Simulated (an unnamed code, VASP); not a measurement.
SbH2 in VASP and in the unnamed code

```
Sb H
1.0
     0.00000    2.62728    2.62728
     2.62728    0.00000    2.62728
     2.62728    2.62728    0.00000
Sb H
1 2
Direct
  0.00000 0.00000 0.00000
  0.25000 0.25000 0.25000
  0.75000 0.75000 0.75000
```

Alike in both runs: task single point; functional PBE; k mesh 11 × 11 × 11; occupations fermi-dirac, width 0.0176 eV; no spin polarisation.

```csv
,VASP,unnamed code
version,VASP 6.6.1,unnamed code
potentials or method,"VASP PAW PBE potentials, release 64 (Sb, H), cutoff 500 eV",PAW plane waves
valence electrons in the cell,7,17
```

```csv
,VASP,unnamed code,unnamed code less VASP
pressure (GPa),0.9,1.1,+0.25
```

VASP's potentials hold 7 valence electrons a cell and the unnamed code's 17, so a difference there can come from the potentials and not from the codes.

Spin-orbit coupling is off throughout.
